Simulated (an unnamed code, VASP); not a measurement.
## Two plane-wave programs on InAgTe2

```
In Ag Te
1.0
    -3.28515    3.28515    6.49964
     3.28515   -3.28515    6.49964
     3.28515    3.28515   -6.49964
In Ag Te
2 2 4
Direct
  0.50000 0.50000 0.00000
  0.25000 0.75000 0.50000
  0.00000 0.00000 0.00000
  0.75000 0.25000 0.50000
  0.37500 0.36952 0.49452
  0.63048 0.12500 0.00548
  0.87500 0.88048 0.50548
  0.11952 0.62500 0.99452
```

Alike in both runs: functional PBE; k mesh 6 × 6 × 6; occupations fermi-dirac, width 0.02 eV; no spin polarisation.

The unnamed code relaxed the structure, and its values are those at the end. VASP's run is a single point on that final structure, the one shown.

```csv
,VASP,unnamed code
version,VASP 6.6.1,unnamed code
potentials or method,"VASP PAW PBE potentials, release 64 (In_d, Ag, Te)",PAW plane waves
plane-wave cutoff (eV),500,420
valence electrons in the cell,72,128
```

```tsv
	VASP	unnamed code	unnamed code less VASP
pressure (GPa)	0.0	0.0	+0.03
rms of the force components (eV/Å)	0.004	0.000	-0.0031
```

The functional is the same, so the differences come from potentials, cutoffs and numerics. VASP's potentials hold 72 valence electrons a cell and the unnamed code's 128, so a difference there can come from the potentials and not from the codes.

Neither program's run includes spin-orbit coupling.

Cost of the runs:

|  | unnamed code | VASP |
| --- | --- | --- |
| wall time | 184 s | not given |
| run on | 2 threads | 1 core |
| processor | Arm Neoverse V2 | AMD EPYC 7R43 (Zen 3) |
| launch command | `dft run input.yaml --threads 2 --pin off --max-ram 5632MiB --backend cpu --events-out ev --progress --plain --runs-dir out` | `mpirun -np 1 vasp_std > vasp.out` |

Each time is that of a single run on a shared host, so it is rough. The unnamed code's time covers its whole relaxation, of 6 steps. The unnamed code was a development build.
